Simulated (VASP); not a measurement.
# BN (P6_3mc) in VASP: single point with PBE

Aim: the single point of BN with PBE.

Program: VASP 6.6.1. These are calculated values, not measurements. Logs are shortened: lines on timing, memory, paths and dates and some standing lists are left out, and cuts for length are marked.

### Step 1. The cell of the first run

It takes space group P6_3mc (No. 186, hexagonal). Conventional cell: a = 2.567 Å, b = 2.567 Å, c = 4.227 Å, α = 90.00°, β = 90.00°, γ = 120.00°. Within 2.1 Å of B (site symmetry 3m) lie 4 N at 1.57 to 1.58 Å. Within 2.1 Å of N (site symmetry 3m) lie 4 B at 1.57 to 1.58 Å.

### Step 2. Single point, PBE

File INCAR:

```
SYSTEM = BN
ALGO = Normal ; EDIFF = 1E-6
ENCUT = 600 ; GGA = PE
GGA_COMPAT = .False. ; ISIF = 2
ISMEAR = 0 ; LASPH = .True.
LCHARG = .False. ; LREAL = .False.
LWAVE = .False. ; NBANDS = 16
NELM = 120 ; PREC = Accurate
SIGMA = 0.05
```

File KPOINTS:

```
k-points
0
Gamma
  12 12 6
  0 0 0
```

File POSCAR:

```
BN
1.0
    2.5667092997      0.0000000000      0.0000000000
   -1.2833546499      2.2228354577      0.0000000000
    0.0000000000      0.0000000000      4.2268550000
B N
2 2
Direct
    0.6666666667      0.3333333333      0.9997240000
    0.3333333333      0.6666666667      0.4997240000
    0.6666666667      0.3333333333      0.6252760000
    0.3333333333      0.6666666667      0.1252760000
```

Potentials or basis: VASP PAW PBE potentials, release 64 (B, N).

The run is started by

```sh
$ cat potpaw_PBE.64/B/POTCAR potpaw_PBE.64/N/POTCAR > POTCAR
$ mpirun -np 1 vasp_std > vasp.out
```

OUTCAR:

```text
SYSTEM = BN
   EDIFF = 1E-6
   ENCUT = 600
   GGA = PE
   ISIF = 2
   ISMEAR = 0
   LASPH = .True.
   LREAL = .False.
   NELM = 120
   PREC = Accurate

 ion  position               nearest neighbor table
   1  0.667  0.333  1.000-   4 1.57   4 1.57   4 1.57   3 1.58
   2  0.333  0.667  0.500-   3 1.57   3 1.57   3 1.57   4 1.58
   3  0.667  0.333  0.625-   2 1.57   2 1.57   2 1.57   1 1.58
   4  0.333  0.667  0.125-   1 1.57   1 1.57   1 1.57   2 1.58

  LATTYP: Found a hexagonal cell.
 ALAT       =     2.5667092997
 C/A-ratio  =     1.6467992696

  Lattice vectors:

 A1 = (   2.5667092997,   0.0000000000,   0.0000000000)
 A2 = (  -1.2833546499,   2.2228354577,   0.0000000000)
 A3 = (   0.0000000000,   0.0000000000,   4.2268550000)

Analysis of symmetry for initial positions (statically):
=====================================================================
 Subroutine PRICEL returns:
 Original cell was already a primitive cell.

 Routine SETGRP: Setting up the symmetry group for a
 hexagonal supercell.

 Subroutine GETGRP returns: Found 12 space group operations
 (whereof  6 operations were pure point group operations)
 out of a pool of 24 trial point group operations.

The static configuration has the point symmetry C_3v.
 The point group associated with its full space group is C_6v.

Analysis of symmetry for dynamics (positions and initial velocities):
=====================================================================
 Subroutine PRICEL returns:
 Original cell was already a primitive cell.

 Routine SETGRP: Setting up the symmetry group for a
 hexagonal supercell.

 Subroutine GETGRP returns: Found 12 space group operations
 (whereof  6 operations were pure point group operations)
 out of a pool of 24 trial point group operations.

The dynamic configuration has the point symmetry C_3v.
 The point group associated with its full space group is C_6v.

 Subroutine INISYM returns: Found 12 space group operations
 (whereof  6 operations are pure point group operations),
 and found     1 'primitive' translations

----------------------------------------------------------------------------------------

                                     Primitive cell

  volume of cell :      24.1158

  direct lattice vectors                    reciprocal lattice vectors
     2.566709300  0.000000000  0.000000000     0.389603918  0.224937927  0.000000000
    -1.283354650  2.222835458  0.000000000     0.000000000  0.449875854  0.000000000
     0.000000000  0.000000000  4.226855000     0.000000000  0.000000000  0.236582518

  length of vectors
     2.566709300  2.566709300  4.226855000     0.449875854  0.449875854  0.236582518

  position of ions in fractional coordinates (direct lattice)
     0.666666667  0.333333333  0.999724000
     0.333333333  0.666666667  0.499724000
     0.666666667  0.333333333  0.625276000
     0.333333333  0.666666667  0.125276000

  ion indices of the primitive-cell ions
   primitive index   ion index
                 1           1
                 2           2
                 3           3
                 4           4

----------------------------------------------------------------------------------------

 KPOINTS: k-points

Automatic generation of k-mesh.
 Grid dimensions read from file:
 generate k-points for:   12   12    6

 Generating k-lattice:

  Cartesian coordinates                     Fractional coordinates (reciprocal lattice)
     0.032466993  0.018744827  0.000000000     0.083333333  0.000000000  0.000000000
     0.000000000  0.037489655  0.000000000     0.000000000  0.083333333  0.000000000
     0.000000000  0.000000000  0.039430420     0.000000000  0.000000000  0.166666667

  Length of vectors
     0.037489655  0.037489655  0.039430420

  Shift w.r.t. Gamma in fractional coordinates (k-lattice)
     0.000000000  0.000000000  0.000000000

 Subroutine IBZKPT returns following result:
 ===========================================

 Found     76 irreducible k-points:

 Following reciprocal coordinates:
            Coordinates               Weight
  0.000000  0.000000  0.000000      1.000000
  0.083333  0.000000  0.000000      6.000000
  0.166667  0.000000  0.000000      6.000000
  0.250000  0.000000  0.000000      6.000000
  0.333333  0.000000  0.000000      6.000000
  0.416667  0.000000  0.000000      6.000000
[... 16 lines left out ...]
  0.250000  0.000000  0.166667     12.000000
  0.333333  0.000000  0.166667     12.000000
 [... further k-points ...]
   k-points           NKPTS =     76   k-points in BZ     NKDIM =     76   number of bands    NBANDS=     16
   number of dos      NEDOS =    301   number of ions     NIONS =      4
   total plane-waves  NPLWV =  20736
   dimension x,y,z NGX =    24 NGY =   24 NGZ =   36
   dimension x,y,z NGXF=    48 NGYF=   48 NGZF=   72
   ions per type =               2   2
   NGX,Y,Z   is equivalent  to a cutoff of  15.54, 15.54, 14.16 a.u.
   NGXF,Y,Z  is equivalent  to a cutoff of  31.09, 31.09, 28.32 a.u.
 SYSTEM =  BN
   PREC   = accura    normal or accurate (medium, high low for compatibility)
   ISTART =      0    job   : 0-new  1-cont  2-samecut
   ICHARG =      2    charge: 1-file 2-atom 10-const
   ISPIN  =      1    spin polarized calculation?
   LNONCOLLINEAR =      F non collinear calculations
   LSORBIT =      F    spin-orbit coupling
   LASPH  =      T    aspherical Exc in radial PAW
   ENCUT  =  600.0 eV  44.10 Ry    6.64 a.u.   5.13  5.13  8.44*2*pi/ulx,y,z
   NELM   =    120;   NELMIN=  2; NELMDL= -5     # of ELM steps
   EDIFF  = 0.1E-05   stopping-criterion for ELM
   LREAL  =      F    real-space projection
   EDIFFG = 0.1E-04   stopping-criterion for IOM
   NSW    =      0    number of steps for IOM
   IBRION =     -1    ionic relax: 0-MD 1-quasi-New 2-CG
   NFREE  =      0    steps in history (QN), initial steepest desc. (CG)
   ISIF   =      2    stress and relaxation
   ISYM   =      2    0-nonsym 1-usesym 2-fastsym
   POTIM  = 0.5000    time-step for ionic-motion
   TEBEG  =    0.0;   TEEND  =   0.0 temperature during run
   PSTRESS=    0.0 pullay stress
   NELECT =      16.0000    total number of electrons
   NUPDOWN=      -1.0000    fix difference up-down
   EMIN   =  10.00;   EMAX   =-10.00  energy-range for DOS
   EFERMI =   0.00;   METHOD = LEGACY
   ISMEAR =     0;   SIGMA  =   0.05  broadening in eV -4-tet -1-fermi 0-gaus
   EFERMI_NEDOS =   21; number of points for ismear=-14 and -15
   IALGO  =     38    algorithm
   IMIX   =      4    mixing-type and parameters
     AMIX     =   0.40;   BMIX     =  1.00
     AMIX_MAG =   1.60;   BMIX_MAG =  1.00
  volume/ion in A,a.u.               =       6.03        40.69
  Fermi-wavevector in a.u.,A,eV,Ry     =   1.427845  2.698236 27.738757  2.038741
  Thomas-Fermi vector in A             =   2.547971
   LORBIT       =      0    0 simple, 1 ext, 2 COOP (PROOUT), +10 PAW based schemes
   GGA     = PE    functional components
   LHFCALC =     F    Hartree Fock is set to
   AEXX    =    0.0000 exact exchange contribution
   IVDW    =     0    specifies the selected vdW correction
   LEPSILON=     F    determine dielectric tensor
   LRPA    =     F    only Hartree local field effects (RPA)
 non-spin polarized calculation
 Gauss-broadening in eV      SIGMA  =   0.05
  energy-cutoff  :      600.00
  volume of cell :       24.12
 maximum number of plane-waves:       820
 NGX is ok and might be reduce to    24

 number of electron      16.0000002 magnetization

 Free energy of the ion-electron system (eV)
  ---------------------------------------------------
  ext. energy  EPLUGINS =         0.00000000
  ---------------------------------------------------
  free energy    TOTEN  =       -34.83691079 eV

  energy without entropy =      -34.83691079  energy(sigma->0) =      -34.83691079

 E-fermi :   7.5002     XC(G=0): -12.7117

 val. band max:        7.3047831484   @ k =   0.0000   0.0000   0.0000
 cond. band min:      12.5326256891   @ k =   0.3333   0.3333   0.0000
 fundamental gap:      5.2278425407
 Fermi energy:         7.5002495716

 k-point     1 :       0.0000    0.0000    0.0000
  band No.  band energies     occupation
      1     -12.8665      2.00000
      2      -8.7700      2.00000
      3      -3.4139      2.00000
      4       5.1906      2.00000
      5       5.1906      2.00000
      6       7.0483      2.00000
[... 8 lines left out ...]
     15      19.0484      0.00000
     16      23.3191      0.00000

 k-point     2 :       0.0833    0.0000    0.0000
  band No.  band energies     occupation
      1     -12.7183      2.00000
      2      -8.6574      2.00000
      3      -3.2670      2.00000
      4       4.5084      2.00000
      5       4.9152      2.00000
      6       6.7336      2.00000
[... 8 lines left out ...]
     15      19.4774      0.00000
     16      23.0985      0.00000

 k-point     3 :       0.1667    0.0000    0.0000
  band No.  band energies     occupation
      1     -12.2787      2.00000
      2      -8.3359      2.00000
      3      -2.8321      2.00000
      4       2.8727      2.00000
      5       4.2680      2.00000
      6       5.3410      2.00000
[... 8 lines left out ...]
     15      20.5942      0.00000
     16      22.4632      0.00000

 k-point     4 :       0.2500    0.0000    0.0000
  band No.  band energies     occupation
      1     -11.5651      2.00000
      2      -7.8686      2.00000
      3      -2.1299      2.00000
      4       0.9412      2.00000
      5       3.5423      2.00000
      6       3.6032      2.00000
[... 8 lines left out ...]
     15      22.0396      0.00000
     16      22.4799      0.00000
[... 324 lines left out ...]
 k-point    22 :       0.1667    0.0000    0.1667
  band No.  band energies     occupation
      1     -12.1173      2.00000
      2      -8.8527      2.00000
      3      -2.0561      2.00000
      4       3.0178      2.00000
      5       4.3986      2.00000
      6       4.8962      2.00000
[... 8 lines left out ...]
     15      20.2831      0.00000
     16      22.4221      0.00000

 k-point    23 :       0.2500    0.0000    0.1667
  band No.  band energies     occupation
      1     -11.4088      2.00000
      2      -8.3264      2.00000
      3      -1.5036      2.00000
      4       1.1635      2.00000
      5       3.1664      2.00000
      6       3.6803      2.00000
[... 8 lines left out ...]
     15      21.7093      0.00000
     16      22.5531      0.00000

 k-point    24 :       0.3333    0.0000    0.1667
  band No.  band energies     occupation
      1     -10.4738      2.00000
      2      -7.7667      2.00000
      3      -1.3782      2.00000
      4       0.0717      2.00000
      5       1.4245      2.00000
      6       3.0736      2.00000
[... 8 lines left out ...]
     15      23.0633      0.00000
     16      23.3134      0.00000

 [... further k-points ...]

------------------------ aborting loop because EDIFF is reached ----------------------------------------

  FORCE on cell =-STRESS in cart. coord.  units (eV):
  Direction    XX          YY          ZZ          XY          YZ          ZX
  --------------------------------------------------------------------------------------
  -------------------------------------------------------------------------------------
  Total       -0.7515949     -0.7515949     -0.1731552      0.0000000      0.0000000      0.0000000
  in kB      -49.9336213    -49.9336213    -11.5038938      0.0000000      0.0000000      0.0000000
  external PRESSURE =     -37.1237121 kB  Pullay stress =       0.0000000 kB

 VOLUME and BASIS-vectors are now :
 -----------------------------------------------------------------------------
  energy-cutoff  :      600.00
  volume of cell :       24.12
      direct lattice vectors                 reciprocal lattice vectors
     2.566709300  0.000000000  0.000000000     0.389603918  0.224937927  0.000000000
    -1.283354650  2.222835458  0.000000000     0.000000000  0.449875854  0.000000000
     0.000000000  0.000000000  4.226855000     0.000000000  0.000000000  0.236582518

 POSITION                                       TOTAL-FORCE (eV/Angst)
 -----------------------------------------------------------------------------------
      1.28335      0.74095      4.22569        -0.000000      0.000000      0.023604
     -0.00000      1.48189      2.11226         0.000000     -0.000000      0.023604
      1.28335      0.74095      2.64295         0.000000     -0.000000     -0.023604
     -0.00000      1.48189      0.52952        -0.000000      0.000000     -0.023604
 -----------------------------------------------------------------------------------
    total drift:                                0.000000      0.000000      0.000347

  FREE ENERGIE OF THE ION-ELECTRON SYSTEM (eV)
  ---------------------------------------------------
  free  energy   TOTEN  =       -34.8369107914 eV

  energy  without entropy=      -34.8369107914  energy(sigma->0) =      -34.83691079
```

Run time: 24 s. Hardware: 1 thread of Intel Xeon (Emerald Rapids), shared host; peak memory 0.16 GiB.

Results:

```yaml
Free_energy: -34.8369 eV
Pressure: -3.7 GPa
Largest_force: 0.024 eV/Å
Band_gap_on_the_k_mesh: 5.23 eV (least direct gap 8.17 eV)
```

Forces on the atoms (eV/Å):
```
B    0.000  0.000  0.024
B    0.000  0.000  0.024
N    0.000  0.000 -0.024
N    0.000  0.000 -0.024
```

Levels at points of the mesh, in eV from the valence-band top:
| k point | band 4 | band 5 | band 6 | band 7 | band 8 | band 9 | band 10 | band 11 | band 12 | band 13 |
| --- | --- | --- | --- | --- | --- | --- | --- | --- | --- | --- |
| (0.00, 0.00, 0.00) | -2.11 | -2.11 | -0.26 | 0.00 | 0.00 | 8.25 | 8.25 | 8.63 | 9.20 | 10.43 |
| (0.50, 0.00, 0.00) | -7.65 | -6.81 | -4.91 | -4.33 | -2.05 | 6.60 | 7.93 | 10.46 | 11.27 | 12.81 |
| (0.00, 0.00, 0.50) | -5.59 | -1.17 | -1.17 | -1.17 | -1.17 | 9.25 | 9.25 | 9.79 | 9.79 | 9.79 |
| (0.50, 0.00, 0.50) | -9.85 | -3.70 | -3.70 | -3.49 | -3.49 | 6.53 | 6.53 | 9.93 | 9.93 | 14.07 |

Caveat: the cell stands under tension. A k mesh can miss the band edges.
